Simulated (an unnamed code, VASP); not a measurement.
## One calculation of Ti12Si, two programs

Contents of INCAR:

```
SYSTEM = Ti12Si
PREC = Accurate
ENCUT = 520
EDIFF = 1E-6
ISMEAR = 0
SIGMA = 0.1
LREAL = .False.
LASPH = .True.
NELM = 80
ALGO = Normal
ISIF = 2
LWAVE = .False.
LCHARG = .True.
LDIPOL = .True.
IDIPOL = 3
DIPOL = 0.5 0.5 0.307
GGA = PE
IVDW = 12
LELF = .True.
LVHAR = .True.
LVACPOTAV = .True.
NBANDS = 86
```

File KPOINTS:

```
Automatic mesh
0
Gamma
  6 6 1
  0 0 0
```

Contents of POSCAR:

```
Ti12Si
1.0
    5.7099611372      0.0000000000      0.0000000000
   -2.8549805686      4.9449713995      0.0000000000
    0.0000000000      0.0000000000     21.4932633465
Ti Si
12 1
Direct
    0.3333333333      0.1666666667      0.1861048244
    0.3333333333      0.6666666667      0.1861048244
    0.8333333333      0.1666666667      0.1861048244
    0.8333333333      0.6666666667      0.1861048244
    0.1666666667      0.3333333333      0.2907832195
    0.1666666667      0.8333333333      0.2907832195
    0.6666666667      0.3333333333      0.2907832195
    0.6666666667      0.8333333333      0.2907832195
    0.0000000000      0.0000000000      0.3951593208
    0.0000000000      0.5000000000      0.3951593208
    0.5000000000      0.0000000000      0.3951593208
    0.5000000000      0.5000000000      0.3951593208
    0.1666666667      0.3333333333      0.4975169742
```

Input for the unnamed code:

```yaml
crystal:
  lattice:
    - [5.7099611372, 0.0, 0.0]
    - [-2.8549805686, 4.9449713995, 0.0]
    - [0.0, 0.0, 21.4932633465]
  atoms:
    - { symbol: Ti, position: [0.3333333333, 0.1666666667, 0.1861048244] }
    - { symbol: Ti, position: [0.3333333333, 0.6666666667, 0.1861048244] }
    - { symbol: Ti, position: [0.8333333333, 0.1666666667, 0.1861048244] }
    - { symbol: Ti, position: [0.8333333333, 0.6666666667, 0.1861048244] }
    - { symbol: Ti, position: [0.1666666667, 0.3333333333, 0.2907832195] }
    - { symbol: Ti, position: [0.1666666667, 0.8333333333, 0.2907832195] }
    - { symbol: Ti, position: [0.6666666667, 0.3333333333, 0.2907832195] }
    - { symbol: Ti, position: [0.6666666667, 0.8333333333, 0.2907832195] }
    - { symbol: Ti, position: [0.0, 0.0, 0.3951593208] }
    - { symbol: Ti, position: [0.0, 0.5, 0.3951593208] }
    - { symbol: Ti, position: [0.5, 0.0, 0.3951593208] }
    - { symbol: Ti, position: [0.5, 0.5, 0.3951593208] }
    - { symbol: Si, position: [0.1666666667, 0.3333333333, 0.4975169742] }
basis:
  ecutwfc: 420
kpoints:
  mp_grid: { grid: [6, 6, 1] }
hamiltonian:
  xc: pbe
  pseudopotentials: { kind: paw, paw: { folder: soft_1 } }
  dispersion: d3bj
scf:
  occupations: { method: gaussian, width: 0.1 }
output:
  forces: true
  eigenvalues: true
efield:
  axis: 3
  dipole_correction: true
  ramp_width: 0.04
```

Alike in both runs: task single point; functional PBE; dispersion D3(BJ); k mesh 6 × 6 × 1; occupations gaussian, width 0.1 eV; no spin polarisation.

```csv
,VASP,unnamed code
version,VASP 6.6.1,unnamed code
potentials or method,"VASP PAW PBE potentials, release 64 (Ti_sv, Si)","scalar-relativistic, plane waves, PAW"
plane-wave cutoff (eV),520,420
valence electrons in the cell,148,148
```

|  | VASP | unnamed code | unnamed code less VASP |
| --- | --- | --- | --- |
| gap on the k mesh at the Fermi level (eV) | none | none | - |
| rms of the force components (eV/Å) | 0.430 | 0.431 | +0.0013 |
| work function, face that differs most (eV) | 4.66 | 4.66 | +0.008 |

Atom by atom the forces differ by 0.007 eV/Å (rms over components). A gap of «none» marks a metal or a gap that the smearing closes.

Time and hardware:

- unnamed code: 23 s of wall time on 2 threads of an Arm Neoverse V1, started by `dft run input.yaml --threads 2 --pin off --max-ram 6144MiB --backend cpu --events-out ev --progress --plain --runs-dir out`.

Each run was timed once on a host shared with other jobs, which can slow it. A run may also have computed things that aren't shown. The unnamed code was a development build. These times show the scale of the cost.
